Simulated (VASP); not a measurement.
# Ni (Fm-3m) in VASP: notebook

Runs on Ni. Level: LDA. Tasks: single point.

Everything below comes from runs of VASP 6.6.1. Logs are shortened: lines on timing, memory, paths and dates and some standing lists are left out, and cuts for length are marked.

### Step 1. The cell of the first run

The structure is cubic, space group Fm-3m (No. 225). The conventional cell has a = 3.491 Å, b = 3.491 Å, c = 3.491 Å, α = 90.00°, β = 90.00°, γ = 90.00°. Ni (site symmetry m-3m) has 12 Ni at 2.47 Å within 3.3 Å.

### Step 2. Single point, LDA, collinear spin, ferromagnetic start (10.64 Å³/atom)

INCAR reads:

```
PREC = Accurate
ENCUT = 520
EDIFF = 1E-6
ISMEAR = 0
SIGMA = 0.15
LREAL = F
LASPH = T
NELM = 150
ALGO = Normal
ISIF = 2
LWAVE = F
LCHARG = F
ISPIN = 2
MAGMOM = 1
LORBIT = 11
NUPDOWN = 1.0
LMAXMIX = 4
GGA = CA
NBANDS = 15
```

KPOINTS reads:

```
Automatic mesh
0
Gamma
  24 24 24
```

POSCAR reads:

```
Ni
1.0
    0.0000000000      1.7457037470      1.7457037470
    1.7457037470      0.0000000000      1.7457037470
    1.7457037470      1.7457037470      0.0000000000
Ni
1
Direct
    0.0000000000      0.0000000000      0.0000000000
```

Potentials or basis: VASP PAW LDA potentials, release 64 (Ni).

On the command line:

```
$ cat potpaw_LDA.64/Ni/POTCAR > POTCAR
$ mpirun -np 1 vasp_std > vasp.out
```

OUTCAR:

```text
PREC = Accurate
   ENCUT = 520
   EDIFF = 1E-6
   ISMEAR = 0
   LREAL = F
   LASPH = T
   NELM = 150
   ISIF = 2
   ISPIN = 2
   LORBIT = 11
   NUPDOWN = 1.0
   GGA = CA

 ion  position               nearest neighbor table
   1  0.000  0.000  0.000-

  LATTYP: Found a face centered cubic cell.
 ALAT       =     3.4914074940

  Lattice vectors:

 A1 = (   0.0000000000,   1.7457037470,   1.7457037470)
 A2 = (   1.7457037470,   0.0000000000,   1.7457037470)
 A3 = (   1.7457037470,   1.7457037470,   0.0000000000)

Analysis of symmetry for initial positions (statically):
=====================================================================
 Subroutine PRICEL returns:
 Original cell was already a primitive cell.

 Routine SETGRP: Setting up the symmetry group for a
 face centered cubic supercell.

 Subroutine GETGRP returns: Found 48 space group operations
 (whereof 48 operations were pure point group operations)
 out of a pool of 48 trial point group operations.

The static configuration has the point symmetry O_h .

Analysis of symmetry for dynamics (positions and initial velocities):
=====================================================================
 Subroutine PRICEL returns:
 Original cell was already a primitive cell.

 Routine SETGRP: Setting up the symmetry group for a
 face centered cubic supercell.

 Subroutine GETGRP returns: Found 48 space group operations
 (whereof 48 operations were pure point group operations)
 out of a pool of 48 trial point group operations.

The dynamic configuration has the point symmetry O_h .

Analysis of structural, dynamic, and magnetic symmetry:
=====================================================================
 Subroutine PRICEL returns:
 Original cell was already a primitive cell.

 Routine SETGRP: Setting up the symmetry group for a
 face centered cubic supercell.

 Subroutine GETGRP returns: Found 48 space group operations
 (whereof 48 operations were pure point group operations)
 out of a pool of 48 trial point group operations.

The overall configuration has the point symmetry O_h .

 Subroutine INISYM returns: Found 48 space group operations
 (whereof 48 operations are pure point group operations),
 and found     1 'primitive' translations

----------------------------------------------------------------------------------------

                                     Primitive cell

  volume of cell :      10.6400

  direct lattice vectors                    reciprocal lattice vectors
     0.000000000  1.745703747  1.745703747    -0.286417441  0.286417441  0.286417441
     1.745703747  0.000000000  1.745703747     0.286417441 -0.286417441  0.286417441
     1.745703747  1.745703747  0.000000000     0.286417441  0.286417441 -0.286417441

  length of vectors
     2.468797915  2.468797915  2.468797915     0.496089560  0.496089560  0.496089560

  position of ions in fractional coordinates (direct lattice)
[... 122 lines left out ...]

  energy without entropy =       -6.42888397  energy(sigma->0) =       -6.43686999

 E-fermi :   9.2284     XC(G=0): -13.7604

 val. band max:       10.4430987823   @ k =   0.4583   0.2500   0.0000
 cond. band min:       9.2294413712   @ k =   0.4583   0.3750   0.0833
 fundamental gap:     -1.2136574111
 Fermi energy:        10.4460582207

 spin component 1

 k-point     1 :       0.0000    0.0000    0.0000
  band No.  band energies     occupation
      1       0.1450      1.00000
      2       6.6411      1.00000
      3       6.6411      1.00000
      4       6.6411      1.00000
      5       7.8079      1.00000
      6       7.8079      1.00000
      7      33.2759      0.00000
      8      37.1776      0.00000
      9      37.1776      0.00000
     10      37.1776      0.00000
     11      40.1646      0.00000
     12      40.1646      0.00000
     13      40.1646      0.00000
     14      43.3844      0.00000
[... 403 lines left out ...]
      4       7.9341      1.00000
      5       8.4946      1.00000
      6       9.0275      1.00000
      7      15.8197      0.00000
      8      31.5901      0.00000
      9      33.3050      0.00000
     10      34.0145      0.00000
     11      37.8076      0.00000
     12      38.2997      0.00000
     13      43.7961      0.00000
     14      53.1346      0.00000
     15      54.6207      0.00000

 [... further k-points ...]

 spin component 2

 k-point     1 :       0.0000    0.0000    0.0000
  band No.  band energies     occupation
      1       0.3175      1.00000
      2       7.5859      1.00000
      3       7.5859      1.00000
      4       7.5859      1.00000
      5       8.7227      1.00000
      6       8.7227      1.00000
      7      33.3692      0.00000
      8      37.3663      0.00000
      9      37.3663      0.00000
     10      37.3663      0.00000
     11      40.5039      0.00000
     12      40.5039      0.00000
     13      40.5039      0.00000
     14      43.4794      0.00000
[... 403 lines left out ...]
      4       8.4765      1.00000
      5       9.5030      0.00482
      6       9.7452      0.00000
      7      16.3841      0.00000
      8      31.7022      0.00000
      9      33.5849      0.00000
     10      34.2890      0.00000
     11      38.0859      0.00000
     12      38.5833      0.00000
     13      44.1517      0.00000
     14      53.6846      0.00000
     15      56.1145      0.00000

 [... further k-points ...]

------------------------ aborting loop because EDIFF is reached ----------------------------------------

  FORCE on cell =-STRESS in cart. coord.  units (eV):
  Direction    XX          YY          ZZ          XY          YZ          ZX
  --------------------------------------------------------------------------------------
  -------------------------------------------------------------------------------------
  Total       -0.6032798     -0.6032798     -0.6032798      0.0000000      0.0000000      0.0000000
  in kB      -90.8422204    -90.8422204    -90.8422204      0.0000000      0.0000000      0.0000000
  external PRESSURE =     -90.8422204 kB  Pullay stress =       0.0000000 kB

 VOLUME and BASIS-vectors are now :
 -----------------------------------------------------------------------------
  energy-cutoff  :      520.00
  volume of cell :       10.64
      direct lattice vectors                 reciprocal lattice vectors
     0.000000000  1.745703747  1.745703747    -0.286417441  0.286417441  0.286417441
     1.745703747  0.000000000  1.745703747     0.286417441 -0.286417441  0.286417441
     1.745703747  1.745703747  0.000000000     0.286417441  0.286417441 -0.286417441

 POSITION                                       TOTAL-FORCE (eV/Angst)
 -----------------------------------------------------------------------------------
      0.00000      0.00000      0.00000         0.000000      0.000000      0.000000
 -----------------------------------------------------------------------------------
    total drift:                                0.000000     -0.000000      0.000000

  FREE ENERGIE OF THE ION-ELECTRON SYSTEM (eV)
  ---------------------------------------------------
  free  energy   TOTEN  =        -6.4448559991 eV

  energy  without entropy=       -6.4288839724  energy(sigma->0) =       -6.43686999

 total charge

# of ion       s       p       d       tot
------------------------------------------
    1        0.522   0.542   8.285   9.349

 magnetization (x)

# of ion       s       p       d       tot
------------------------------------------
    1        0.012   0.015   0.958   0.985
```

It took 2.1 min on 1 thread of Oxide Virtual Turin-like, shared host; peak memory 0.17 GiB.

What came out:

| Quantity | Value |
| --- | --- |
| Free energy | -6.4449 eV |
| Pressure | -9.1 GPa |
| Net moment | 1.00 μB per cell |
| Site moments | Ni +0.98 μB |
| Valence electrons inside the program's atomic spheres | Ni 9.35 |

Caveat: the cell stands under tension; the total moment is fixed, so each spin has its own Fermi level and the state may be an excited one.

### Step 3. Single point, LDA, collinear spin, ferromagnetic start (10.64 Å³/atom)

INCAR reads:

```
SYSTEM = Ni
ALGO     = Normal         ! electronic algorithm
EDIFF    = 1E-7           ! SCF threshold, eV
ENCUT    = 520            ! plane-wave cutoff, eV
GGA      = CA             ! functional
ISIF     = 2              ! what is computed and relaxed
ISMEAR   = 0              ! smearing method
ISPIN    = 2              ! spin polarisation
LASPH    = .True.         ! aspherical terms in the spheres
LCHARG   = .True.         ! write CHGCAR
LELF     = .True.         ! ELF
LMAXMIX  = 4              ! l up to which the mixer works
LORBIT   = 11             ! projections on sites
LREAL    = .False.        ! projectors in reciprocal space
LVHAR    = .True.       
LWAVE    = .False.        ! write WAVECAR
MAGMOM   = 0.5            ! initial moments
NBANDS   = 15             ! bands
NELM     = 150            ! most SCF steps
NUPDOWN  = 0.5            ! fixed moment
PREC     = Accurate       ! precision mode
SIGMA    = 0.15           ! smearing width, eV
```

KPOINTS reads:

```
k-points
0
Gamma
  24 24 24
  0 0 0
```

POSCAR is that of step 2.

Potentials or basis: VASP PAW LDA potentials, release 64 (Ni).

On the command line:

```
$ cat potpaw_LDA.64/Ni/POTCAR > POTCAR
$ mpirun -np 1 vasp_std > vasp.out
```

It took 2.2 min on 1 thread of Oxide Virtual Turin-like, shared host; peak memory 0.16 GiB.

Results (log left out):

* Free energy: -6.5596 eV
* Pressure: -13.2 GPa
* Net moment: 0.50 μB per cell
* Site moments: Ni +0.51 μB
* Valence electrons inside the program's atomic spheres: Ni 9.36

Caveat: the cell stands under tension; the total moment is fixed, so each spin has its own Fermi level and the state may be an excited one.

### Step 4. Single point, LDA, collinear spin, ferromagnetic start (10.64 Å³/atom)

INCAR reads:

```
SYSTEM = Ni
  ALGO = Fast
  EDIFF = 1E-6
  ENCUT = 520
  ISIF = 2
  ISMEAR = 0
  ISPIN = 2
  LASPH = .TRUE.
  LCHARG = .FALSE.
  LMAXMIX = 4
  LORBIT = 11
  LREAL = .FALSE.
  LWAVE = .FALSE.
  MAGMOM = 0.875
  NBANDS = 15
  NELM = 150
  NUPDOWN = 0.875
  PREC = Accurate
  SIGMA = 0.15
```

KPOINTS reads:

```
k-points
0
G
  24 24 24
  0 0 0
```

POSCAR is that of step 3.

On the command line:

```
$ cat potpaw_LDA.64/Ni/POTCAR > POTCAR
$ mpirun -np 1 vasp_std > vasp.out
```

Run time: 2.2 min. Hardware: 1 thread of Oxide Virtual Turin-like, shared host; peak memory 0.16 GiB.

It converged, with:

```yaml
Free_energy: -6.5081 eV
Pressure: -10.8 GPa
Net_moment: 0.88 μB per cell
Site_moments: Ni +0.87 μB
Valence_electrons_inside_the_program's_atomic_spheres: Ni 9.35
```

Caveat: the cell stands under tension; the total moment is fixed, so each spin has its own Fermi level and the state may be an excited one.

### Step 5. Single point, LDA, collinear spin (10.64 Å³/atom)

INCAR reads:

```
ALGO = Fast
EDIFF = 1E-6
ENCUT = 520
ISIF = 2
ISMEAR = 0
ISPIN = 2
LASPH = T
LCHARG = T
LELF = T
LMAXMIX = 4
LORBIT = 11
LREAL = F
LVHAR = T
LWAVE = F
MAGMOM = 0.125
NBANDS = 15
NELM = 150
NUPDOWN = 0.125
PREC = Accurate
SIGMA = 0.15
```

KPOINTS reads:

```
k-points
0
Gamma
  24 24 24
```

POSCAR is that of step 4.

On the command line:

```
$ cat potpaw_LDA.64/Ni/POTCAR > POTCAR
$ mpirun -np 1 vasp_std > vasp.out
```

Wall time 2.5 min (1 thread of Oxide Virtual Turin-like, shared host); peak memory 0.17 GiB.

Results (log left out):

| Quantity | Value |
| --- | --- |
| Free energy | -6.5335 eV |
| Pressure | -13.5 GPa |
| Net moment | 0.12 μB per cell |
| Site moments | Ni +0.13 μB |
| Valence electrons inside the program's atomic spheres | Ni 9.36 |

Caveat: the cell stands under tension; the total moment is fixed, so each spin has its own Fermi level and the state may be an excited one.

### Step 6. Overview

| spin | fixed moment (μB) | pressure (GPa) | moment (μB) |
| --- | --- | --- | --- |
| collinear, ferromagnetic start | 1.0 | -9.1 | 1.00 |
| collinear, ferromagnetic start | 0.5 | -13.2 | 0.50 |
| collinear, ferromagnetic start | 0.875 | -10.8 | 0.88 |
| collinear | 0.125 | -13.5 | 0.12 |

Alike in all rows: task single point; level LDA; potentials or basis VASP PAW LDA potentials, release 64 (Ni); cell as given; k mesh 24 × 24 × 24; cutoff (eV) 520; smearing gaussian 0.15 eV.

Caveats: the cell stands under tension; the total moment is fixed, so each spin has its own Fermi level and the state may be an excited one.

Absolute energies hang on the potentials; compare differences alone.
